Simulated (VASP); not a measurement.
Write the native input for VASP 6.6.1 that does the following.

```yaml
Task: single point
Functional: PBE
Potentials_or_basis: VASP PAW PBE potentials, release 64 (W_sv, F)
Cutoff: 600 eV
k_mesh: 11 × 11 × 11
Occupations: fermi-dirac, width 0.05 eV
Spin: no spin polarisation
Dipole_correction: no
Further_INCAR_settings: ALGO = Normal; EDIFF = 1e-06; NBANDS = 18
```

The structure of WF lies in POSCAR:

```
WF
1.0
    1.3474297641      0.7779419367      5.0010834928
   -1.3474297641      0.7779419367      5.0010834928
    0.0000000000     -1.5558740086      5.0010834928
W F
1 1
Direct
    0.8141200000      0.8141200000      0.8141200000
    0.9371200000      0.9371200000      0.9371200000
```

The input as run:

INCAR

```
SYSTEM = WF
  PREC = Accurate
  ENCUT = 600
  EDIFF = 1E-6
  ISMEAR = -1
  SIGMA = 0.05
  LREAL = .FALSE.
  LASPH = .TRUE.
  NELM = 120
  ALGO = Normal
  ISIF = 2
  LWAVE = .FALSE.
  LCHARG = .TRUE.
  GGA = PE
  LELF = .TRUE.
  LVHAR = .TRUE.
  NBANDS = 18
  GGA_COMPAT = .FALSE.
```

KPOINTS

```
Automatic mesh
0
G
  11 11 11
  0 0 0
```

Potentials or basis: VASP PAW PBE potentials, release 64 (W_sv, F).

Command:

```sh
$ cat potpaw_PBE.64/W_sv/POTCAR potpaw_PBE.64/F/POTCAR > POTCAR
$ mpirun -np 1 vasp_std > vasp.out
```

Results of the run:

```
Pressure               : 9.2 GPa
Largest force          : 1.261 eV/Å
Band gap on the k mesh : zero (an odd number of electrons rules out a gap without spin polarisation)
```

Caveat: the cell stands under pressure; spin-orbit coupling is left out, which moves the levels of the heavy elements; an odd number of electrons without spin polarisation forces a metal; a magnetic or distorted state may lie lower.

Wall time 13 min on 1 thread of Intel Xeon 8259CL, on a shared host, peak memory 0.29 GiB.
